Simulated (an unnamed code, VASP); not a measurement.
# Two plane-wave programs on ZnS

```
Zn S
1.0
     3.80685    0.00000    0.00000
    -1.90343    3.29683    0.00000
     0.00000    0.00000    6.24759
Zn S
2 2
Cartesian
  0.0000 2.1979 0.0337
  1.9034 1.0989 3.1575
  0.0000 2.1979 2.3716
  1.9034 1.0989 5.4954
```

Alike in both runs: task single point; functional PBE; k mesh 8 × 8 × 4; occupations gaussian, width 0.05 eV; no spin polarisation.

|  | VASP | unnamed code |
| --- | --- | --- |
| version | VASP 6.6.1 | unnamed code |
| potentials or method | VASP PAW PBE potentials, release 64 (Zn, S) | scalar-relativistic, plane waves, PAW |
| plane-wave cutoff (eV) | 500 | 420 |
| valence electrons in the cell | 36 | 36 |

```csv
,VASP,unnamed code,unnamed code less VASP
gap on the k mesh at the Fermi level (eV),2.21,2.21,-0.005
pressure (GPa),2.3,2.2,-0.15
```

Cost of the runs:

- unnamed code: 1.6 s of wall time on 4 threads of an Arm Neoverse V2, started by `dft run input.yaml --threads 4 --pin off --max-ram 8192MiB --backend cpu --events-out ev --progress --plain --runs-dir out`.

Each run was timed once on a shared host, so it is rough. A time includes anything else that the run computed. The unnamed code was a development build.
